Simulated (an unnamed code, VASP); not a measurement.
# One calculation of BP, two programs

File INCAR:

```
PREC = Accurate
ENCUT = 500
EDIFF = 1E-6
ISMEAR = 0
SIGMA = 0.01
LREAL = F
LASPH = T
NELM = 120
ALGO = Normal
ISIF = 2
LWAVE = F
LCHARG = F
NBANDS = 11
GGA_COMPAT = F
```

KPOINTS

```
Automatic mesh
0
Gamma
  8 8 8
```

POSCAR

```
BP
1.0
    0.0000000000      2.2566100481      2.2566100481
    2.2566100481      0.0000000000      2.2566100481
    2.2566100481      2.2566100481      0.0000000000
B P
1 1
Direct
    0.0000000000      0.0000000000      0.0000000000
    0.7500000000      0.7500000000      0.7500000000
```

Input for the unnamed code:

```yaml
crystal:
  lattice:
    - [0.0, 2.25661004805, 2.25661004805]
    - [2.25661004805, 0.0, 2.25661004805]
    - [2.25661004805, 2.25661004805, 0.0]
  atoms:
    - { symbol: B, position: [0.0, 0.0, 0.0] }
    - { symbol: P, position: [0.75, 0.75, 0.75] }
kpoints:
  mp_grid: { grid: [8, 8, 8] }
scf:
  occupations: { method: fixed }
  convergence: { dr2_threshold: 1.0e-10 }
hamiltonian:
  xc: lda
  pseudopotentials: { kind: all_electron, lapw: { basis_error: 0.0005 } }
output:
  forces: true
  stress: true
  eigenstates:
    kpoints:
      - [0.0, 0.0, 0.0]
      - [0.0, 0.416035282, 0.416035282]
      - [0.416035282, 0.0, 0.416035282]
      - [0.416035282, 0.416035282, 0.0]
      - [0.5, 0.5, 0.0]
      - [0.5, 0.0, 0.5]
      - [0.0, 0.5, 0.5]
      - [0.0, 0.5, 0.0]
      - [0.5, 0.0, 0.0]
      - [0.0, 0.0, 0.5]
      - [0.5, 0.5, 0.5]
  eigenvalues: true
```

Alike in both runs: task single point; functional LDA; k mesh 8 × 8 × 8; no spin polarisation.

|  | VASP | unnamed code |
| --- | --- | --- |
| version | VASP 6.6.1 | unnamed code |
| potentials or method | VASP PAW LDA potentials, release 64 (B, P), cutoff 500 eV | all-electron LAPW, scalar-relativistic |
| occupations | gaussian, width 0.01 eV | fixed |

|  | VASP | unnamed code | unnamed code less VASP |
| --- | --- | --- | --- |
| gap on the k mesh at the Fermi level (eV) | 1.20 | 1.20 | +0.001 |
| pressure (GPa) | -2.7 | -2.6 | +0.08 |

LDA's correlation is that of Perdew and Zunger in VASP and of Perdew and Wang (1992) in the unnamed code. The unnamed code ran all-electron here, and VASP with PAW potentials.

Time and hardware:

- unnamed code: 5.3 s of wall time on 1 thread of an Arm Neoverse V1, started by `dft run input.yaml --threads 1 --pin off --max-ram 3072MiB --backend cpu --events-out ev --progress --plain --runs-dir out`.

Each run was timed once on a shared host, so it is rough. A time includes anything else that the run computed. The unnamed code was a development build.
